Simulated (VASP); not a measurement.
Set up this calculation in VASP 6.6.1, as the native input.

| Item | Value |
| --- | --- |
| Task | single point |
| Functional | PBE |
| Potentials or basis | VASP PAW PBE potentials, release 64 (Ho_3, Ge_d, Bi_d), 4f in core |
| Cutoff | 500 eV |
| k mesh | 4 × 4 × 4 |
| Occupations | gaussian, width 0.1 eV |
| Spin | no spin polarisation |
| Dipole correction | no |
| Further INCAR settings | ALGO = Normal; EDIFF = 1e-06; NBANDS = 49 |

The structure of HoGe4Bi lies in POSCAR:

```
HoGe4Bi
1.0
    0.0000000000      3.9534971400      3.9534971400
    3.9534971400      0.0000000000      3.9534971400
    3.9534971400      3.9534971400      0.0000000000
Ho Ge Bi
1 4 1
Direct
    0.2500000000      0.2500000000      0.2500000000
    0.6253180000      0.6253180000      0.6253180000
    0.6253180000      0.6253180000      0.1240460000
    0.6253180000      0.1240460000      0.6253180000
    0.1240460000      0.6253180000      0.6253180000
    0.0000000000      0.0000000000      0.0000000000
```

The cell was generated, and may not be a known phase.

These files were run (other wordings do the same):

INCAR

```
SYSTEM = HoGe4Bi
  ALGO = Normal
  EDIFF = 1E-6
  ENCUT = 500
  GGA = PE
  GGA_COMPAT = .False.
  ISIF = 2
  ISMEAR = 0
  LASPH = .True.
  LCHARG = .False.
  LMAXMIX = 6
  LREAL = .False.
  LWAVE = .False.
  NBANDS = 49
  NELM = 200
  PREC = Accurate
  SIGMA = 0.1
```

KPOINTS

```
k-points
0
Gamma
  4 4 4
  0 0 0
```

Potentials or basis: VASP PAW PBE potentials, release 64 (Ho_3, Ge_d, Bi_d), 4f in core.

The run is started by

```console
$ cat potpaw_PBE.64/Ho_3/POTCAR potpaw_PBE.64/Ge_d/POTCAR potpaw_PBE.64/Bi_d/POTCAR > POTCAR
$ mpirun -np 1 vasp_std > vasp.out
```

Results of the run:

| Property | Result |
| --- | --- |
| Pressure | 4.2 GPa |
| Largest force | 0.304 eV/Å |
| Band gap on the k mesh | zero (bands 40 and 41 overlap by 0.65 eV) |

Caveat: the cell stands under pressure; spin-orbit coupling is left out, which moves the levels of the heavy elements; the 4f electrons are frozen in the core, so they carry no moment and show no levels.

It took 97 s on 1 thread of Intel(R) Xeon(R) Platinum 8488C (Sapphire Rapids), on a shared host, peak memory 0.26 GiB.
